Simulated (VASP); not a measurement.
A run of VASP 6.6.1:

INCAR

```
ALGO = Normal
EDIFF = 1E-6
ENCUT = 500
GGA = PE
GGA_COMPAT = False
ISIF = 2
ISMEAR = 0
LASPH = True
LCHARG = True
LELF = True
LREAL = False
LVHAR = True
LWAVE = False
NBANDS = 41
NELM = 120
PREC = Accurate
SIGMA = 0.2
```

KPOINTS

```
k-points
0
Gamma
  4 4 4
```

POSCAR

```
GeMo3Pt
1.0
    4.5373298373      0.0000000000      0.0000000000
    0.0000000000      4.5373298373      0.0000000000
    0.0000000000      0.0000000000      4.5373298373
Ge Mo Pt
1 3 1
Direct
    0.5000000000      0.5000000000      0.5000000000
    0.0000000000      0.5000000000      0.5000000000
    0.5000000000      0.0000000000      0.5000000000
    0.5000000000      0.5000000000      0.0000000000
    0.0000000000      0.0000000000      0.0000000000
```

Potentials or basis: VASP PAW PBE potentials, release 64 (Ge_d, Mo_sv, Pt).

The run is started by

```sh
$ cat potpaw_PBE.64/Ge_d/POTCAR potpaw_PBE.64/Mo_sv/POTCAR potpaw_PBE.64/Pt/POTCAR > POTCAR
$ mpirun -np 1 vasp_std > vasp.out
```

Hardware: 1 thread of Intel(R) Xeon(R) Processor (Emerald Rapids) (shared host).

Problem. Estimate the wall time of this run.

Solution. Run time: 34 s on 1 thread of Intel(R) Xeon(R) Processor (Emerald Rapids) (shared host), peak memory 0.22 GiB. Counts: scf iterations 14, k points 10.
